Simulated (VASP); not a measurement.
## BN: single point with PBE

BN:

```xyz
2
Lattice="0.0000 1.7458 1.7458 1.7458 0.0000 1.7458 1.7458 1.7458 0.0000" Properties=species:S:1:pos:R:3 pbc="T T T"
B     0.0000    0.0000    0.0000
N     1.7458    1.7458    1.7458
```

- Program: VASP 6.6.1
- Task: single point
- Functional: PBE
- Potentials or basis: VASP PAW PBE potentials, release 64 (B, N)
- Cutoff: 600 eV
- k mesh: 16 × 16 × 16
- Occupations: gaussian, width 0.01 eV
- Spin: no spin polarisation

* Pressure: 3.6 GPa
* Band gap on the k mesh: 1.25 eV, indirect (least direct gap 5.85 eV)

Levels at points of the mesh, in eV from the valence-band top:
```tsv
k point	band 1	band 2	band 3	band 4	band 5	band 6	band 7	band 8	band 9
(0.00, 0.00, 0.00)	-22.51	-0.88	-0.88	-0.88	9.23	12.09	12.09	12.09	18.59
(0.50, 0.00, 0.00)	-17.31	-12.59	-0.64	-0.64	5.22	5.22	7.27	13.73	22.71
(0.50, 0.50, 0.00)	-14.48	-11.90	-5.64	-5.64	1.25	8.83	14.66	14.66	16.29
```

Wall time 8.9 s on 1 thread of Intel(R) Xeon(R) Platinum 8559C (Emerald Rapids), on a shared host, peak memory 0.13 GiB.

A k mesh can miss the band edges. Expect the measured gap to be larger: semilocal functionals such as PBE lack the derivative discontinuity.
